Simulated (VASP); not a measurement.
# InAs (F-43m) in VASP: elastic constants with PBEsol

Aim: the elastic constants of InAs with PBEsol.

All numbers are computed with VASP 6.6.1; they aren't measurements. Logs are shortened: lines on timing, memory, paths and dates and some standing lists are left out, and cuts for length are marked.

## Step 1: The cell of the first run

Symmetry: F-43m, No. 216, cubic system. Conventional cell: a = 6.088 Å, b = 6.088 Å, c = 6.088 Å, α = 90.00°, β = 90.00°, γ = 90.00°. In (site symmetry -43m) has 4 As at 2.64 Å within 3.5 Å. As (site symmetry -43m) has 4 In at 2.64 Å within 3.5 Å.

## Step 2: Elastic constants, PBEsol

INCAR reads:

```
SYSTEM = InAs
PREC = Accurate ; ENCUT = 600
EDIFF = 1E-8 ; ISMEAR = -1
SIGMA = 0.15 ; LREAL = .FALSE.
LASPH = .TRUE. ; NELM = 100
ALGO = Normal ; ISIF = 3
LWAVE = .FALSE. ; LCHARG = .FALSE.
GGA = PS ; IBRION = 6
NFREE = 2 ; POTIM = 0.015
NSW = 1
```

KPOINTS reads:

```
Automatic mesh
0
G
  12 12 12
  0 0 0
```

POSCAR reads:

```
InAs
1.0
    0.0000000000      3.0440958862      3.0440958862
    3.0440958862      0.0000000000      3.0440958862
    3.0440958862      3.0440958862      0.0000000000
In As
1 1
Direct
    0.2500000000      0.2500000000      0.2500000000
    0.0000000000      0.0000000000      0.0000000000
```

Potentials or basis: VASP PAW PBE potentials, release 64 (In_d, As).

The run is started by

```console
cat potpaw_PBE.64/In_d/POTCAR potpaw_PBE.64/As/POTCAR > POTCAR
mpirun -np 1 vasp_std > vasp.out
```

OUTCAR:

```text
SYSTEM = InAs
   PREC = Accurate
   ENCUT = 600
   EDIFF = 1E-8
   ISMEAR = -1
   LREAL = .FALSE.
   LASPH = .TRUE.
   NELM = 100
   ISIF = 3
   GGA = PS
   IBRION = 6
   NFREE = 2
   POTIM = 0.015
   NSW = 1

 ion  position               nearest neighbor table
   1  0.250  0.250  0.250-   2 2.64   2 2.64   2 2.64   2 2.64
   2  0.000  0.000  0.000-   1 2.64   1 2.64   1 2.64   1 2.64

  LATTYP: Found a face centered cubic cell.
 ALAT       =     6.0881917724

  Lattice vectors:

 A1 = (   0.0000000000,   3.0440958862,   3.0440958862)
 A2 = (   3.0440958862,   0.0000000000,   3.0440958862)
 A3 = (   3.0440958862,   3.0440958862,   0.0000000000)

Analysis of symmetry for initial positions (statically):
=====================================================================
 Subroutine PRICEL returns:
 Original cell was already a primitive cell.

 Routine SETGRP: Setting up the symmetry group for a
 face centered cubic supercell.

 Subroutine GETGRP returns: Found 24 space group operations
 (whereof 24 operations were pure point group operations)
 out of a pool of 48 trial point group operations.

The static configuration has the point symmetry T_d .

Analysis of symmetry for dynamics (positions and initial velocities):
=====================================================================
 Subroutine PRICEL returns:
 Original cell was already a primitive cell.

 Routine SETGRP: Setting up the symmetry group for a
 face centered cubic supercell.

 Subroutine GETGRP returns: Found 24 space group operations
 (whereof 24 operations were pure point group operations)
 out of a pool of 48 trial point group operations.

The dynamic configuration has the point symmetry T_d .

 Subroutine INISYM returns: Found 24 space group operations
 (whereof 24 operations are pure point group operations),
 and found     1 'primitive' translations

----------------------------------------------------------------------------------------

                                     Primitive cell

  volume of cell :      56.4163

  direct lattice vectors                    reciprocal lattice vectors
     0.000000000  3.044095886  3.044095886    -0.164252382  0.164252382  0.164252382
     3.044095886  0.000000000  3.044095886     0.164252382 -0.164252382  0.164252382
     3.044095886  3.044095886  0.000000000     0.164252382  0.164252382 -0.164252382

  length of vectors
     4.305001687  4.305001687  4.305001687     0.284493471  0.284493471  0.284493471

  position of ions in fractional coordinates (direct lattice)
     0.250000000  0.250000000  0.250000000
     0.000000000  0.000000000  0.000000000

  ion indices of the primitive-cell ions
   primitive index   ion index
                 1           1
                 2           2

----------------------------------------------------------------------------------------

 KPOINTS: Automatic mesh

Automatic generation of k-mesh.
 Grid dimensions read from file:
 generate k-points for:   12   12   12

 Generating k-lattice:

  Cartesian coordinates                     Fractional coordinates (reciprocal lattice)
    -0.013687698  0.013687698  0.013687698     0.083333333  0.000000000  0.000000000
     0.013687698 -0.013687698  0.013687698     0.000000000  0.083333333  0.000000000
     0.013687698  0.013687698 -0.013687698     0.000000000  0.000000000  0.083333333

  Length of vectors
     0.023707789  0.023707789  0.023707789

  Shift w.r.t. Gamma in fractional coordinates (k-lattice)
     0.000000000  0.000000000  0.000000000
[... 104 lines left out ...]
  Direction    XX          YY          ZZ          XY          YZ          ZX
  --------------------------------------------------------------------------------------
  -------------------------------------------------------------------------------------
  Total        0.0330931      0.0330931      0.0330931     -0.0000000      0.0000000     -0.0000000
  in kB        0.9398152      0.9398152      0.9398152     -0.0000000      0.0000000     -0.0000000
  external PRESSURE =       0.9398152 kB  Pullay stress =       0.0000000 kB
[... 89 lines left out ...]
  FREE ENERGIE OF THE ION-ELECTRON SYSTEM (eV)
  ---------------------------------------------------
  free  energy   TOTEN  =        -8.4884401411 eV

  energy  without entropy=       -8.4851592231  energy(sigma->0) =       -8.48679968

 E-fermi :   4.6998     XC(G=0):  -9.2618

 val. band max:        4.3666705255   @ k =   0.0000   0.0000   0.0000
 cond. band min:       5.0758071927   @ k =   0.0833   0.0000   0.0000
 fundamental gap:      0.7091366672
 Fermi energy:         4.6997879720

 k-point     1 :       0.0000    0.0000    0.0000
  band No.  band energies     occupation
      1     -10.0033      2.00000
      2     -10.0033      2.00000
      3      -9.9981      2.00000
      4      -9.8768      2.00000
      5      -9.8749      2.00000
      6      -7.5368      2.00000
      7       4.0089      1.98021
      8       4.2950      1.87386
      9       4.2950      1.87386
     10       4.3667      1.80420
     11       8.1551      0.00000
     12       8.1847      0.00000
     13       8.1847      0.00000
[... 356 lines left out ...]
      2      -9.9626      2.00000
      3      -9.9592      2.00000
      4      -9.8777      2.00000
      5      -9.8673      2.00000
      6      -5.9170      2.00000
      7      -1.3262      2.00000
      8       1.9518      2.00000
      9       2.9971      1.99998
     10       6.4238      0.00002
     11       8.6062      0.00000
     12       9.6384      0.00000
     13      11.1794      0.00000

 [... further k-points ...]

[... ionic steps 4 to 14 ...]

--------------------------------------- Ionic step       15  -------------------------------------------

 number of electron      18.0000002 magnetization

------------------------ aborting loop because EDIFF is reached ----------------------------------------
[... 67 lines left out ...]
--------------------------------------- Ionic step       17  -------------------------------------------

 number of electron      18.0000003 magnetization

 Free energy of the ion-electron system (eV)
  ---------------------------------------------------
  ext. energy  EPLUGINS =         0.00000000
  ---------------------------------------------------
  free energy    TOTEN  =        -8.49127101 eV

  energy without entropy =       -8.48763730  energy(sigma->0) =       -8.48945415

 E-fermi :   4.5377     XC(G=0):  -9.1959

 val. band max:        4.1975385050   @ k =   0.0000   0.0000   0.0000
 cond. band min:       4.8780378706   @ k =   0.0000   0.0833   0.0000
 fundamental gap:      0.6804993656
 Fermi energy:         4.5377207159

 k-point     1 :       0.0000    0.0000    0.0000
  band No.  band energies     occupation
      1     -10.1250      2.00000
      2     -10.1224      2.00000
      3     -10.1191      2.00000
      4     -10.0023      2.00000
      5     -10.0023      2.00000
      6      -7.5916      2.00000
      7       3.7833      1.98700
      8       4.1382      1.86970
      9       4.1687      1.84260
     10       4.1975      1.81236
     11       7.9955      0.00000
     12       8.0160      0.00000
     13       8.0382      0.00000
[... 397 lines left out ...]
  FREE ENERGIE OF THE ION-ELECTRON SYSTEM (eV)
  ---------------------------------------------------
  free  energy   TOTEN  =        -8.4912710075 eV

  energy  without entropy=       -8.4876373000  energy(sigma->0) =       -8.48945415

 INTERNAL STRAIN TENSORS FROM STRAINED CELLS
 ============================================

 INTERNAL STRAIN TENSOR FOR ION    1 for displacements in x,y,z  (eV/Angst):
          X           Y           Z          XY          YZ          ZX
  --------------------------------------------------------------------------------
  x    -0.00000     0.00000    -0.00000     0.00000    -7.55375     0.00000
  y     0.00000    -0.00000    -0.00000     0.00000     0.00000    -7.55351
  z     0.00000     0.00000    -0.00000    -7.55419    -0.00000     0.00000

 INTERNAL STRAIN TENSORS FROM DISPLACED ATOMS
 ============================================

 INTERNAL STRAIN TENSOR FOR ION    1 for displacements in x,y,z  (eV/Angst):
          X           Y           Z          XY          YZ          ZX
  --------------------------------------------------------------------------------
  x     0.00000     0.00000     0.00000     0.00000    -7.55290     0.00000
  y    -0.00000     0.00000    -0.00000     0.00000     0.00000    -7.55290
  z     0.00000     0.00000     0.00000    -7.55290     0.00000     0.00000

 INTERNAL STRAIN TENSOR FOR ION    2 for displacements in x,y,z  (eV/Angst):
          X           Y           Z          XY          YZ          ZX
  --------------------------------------------------------------------------------
  x     0.00000    -0.00000    -0.00000     0.00000     7.54749     0.00000
  y     0.00000    -0.00000     0.00000     0.00000     0.00000     7.54749
  z     0.00000     0.00000     0.00000     7.54749     0.00000     0.00000

 Eigenvectors and eigenvalues of the dynamical matrix
 ----------------------------------------------------

   1 f  =    6.276594 THz    39.437001 2PiTHz  209.364628 cm-1    25.957894 meV
             X         Y         Z           dx          dy          dz
      1.522048  1.522048  1.522048     0.000000    0.286170    0.559585
      0.000000  0.000000  0.000000     0.000000   -0.354142   -0.692499
[... 21 lines left out ...]
   6 f/i=    0.001067 THz     0.006704 2PiTHz    0.035590 cm-1     0.004413 meV
             X         Y         Z           dx          dy          dz
      1.522048  1.522048  1.522048     0.013801   -0.723288    0.285719
      0.000000  0.000000  0.000000     0.011152   -0.584464    0.230880

--------------------------------------------------------------------------------------------------------

 ELASTIC MODULI CONTR FROM IONIC RELAXATION (kBar)
 Direction    XX          YY          ZZ          XY          YZ          ZX
 --------------------------------------------------------------------------------
 XX          -0.0000      0.0000     -0.0000      0.0000     -0.0000     -0.0000
 YY           0.0000     -0.0000     -0.0000      0.0000      0.0000      0.0000
 ZZ          -0.0000     -0.0000     -0.0000     -0.0000      0.0000     -0.0000
 XY           0.0000      0.0000     -0.0000   -221.5032      0.0000      0.0000
 YZ          -0.0000      0.0000      0.0000      0.0000   -221.5032      0.0000
 ZX          -0.0000      0.0000     -0.0000      0.0000      0.0000   -221.5032
 --------------------------------------------------------------------------------

 TOTAL ELASTIC MODULI (kBar)
 Direction    XX          YY          ZZ          XY          YZ          ZX
 --------------------------------------------------------------------------------
 XX         788.7218    444.7855    444.7855      0.0000     -0.0000     -0.0000
 YY         444.7855    788.7218    444.7855     -0.0000      0.0000      0.0000
 ZZ         444.7855    444.7855    788.7218     -0.0000      0.0000     -0.0000
 XY           0.0000     -0.0000     -0.0000    354.1244      0.0000      0.0000
 YZ          -0.0000      0.0000      0.0000      0.0000    354.1244      0.0000
 ZX          -0.0000      0.0000     -0.0000      0.0000      0.0000    354.1244
 --------------------------------------------------------------------------------
```

Wall time 33 min (1 thread of AMD EPYC 9R45 (Zen 5), shared host); peak memory 0.79 GiB.

What came out:

```yaml
Elastic_constants_C11_C12_C44: 79, 44, 35 GPa
Voigt_bulk_modulus: 56 GPa
Highest_phonon_frequency_at_Γ_LO-TO_splitting_left_out: 209 cm⁻¹
```

Phonon frequencies in cm⁻¹ (negative: imaginary):
```csv
q point,frequencies
"(0.000, 0.000, 0.000)",0 0 0 209 209 209
```

Elastic tensor in Voigt notation (GPa, in the Cartesian axes of the cell as first typed):
```
79 44 44  0  0  0
44 79 44  0  0  0
44 44 79  0  0  0
 0  0  0 35  0  0
 0  0  0  0 35  0
 0  0  0  0  0 35
```

Clamped-ion elastic tensor (GPa):
```
79 44 44  0  0  0
44 79 44  0  0  0
44 44 79  0  0  0
 0  0  0 58  0  0
 0  0  0  0 58  0
 0  0  0  0  0 58
```

Caveat: the PAW data sets were made with another functional, which shifts forces and pressure a little; spin-orbit coupling is left out, which moves the levels of the heavy elements.
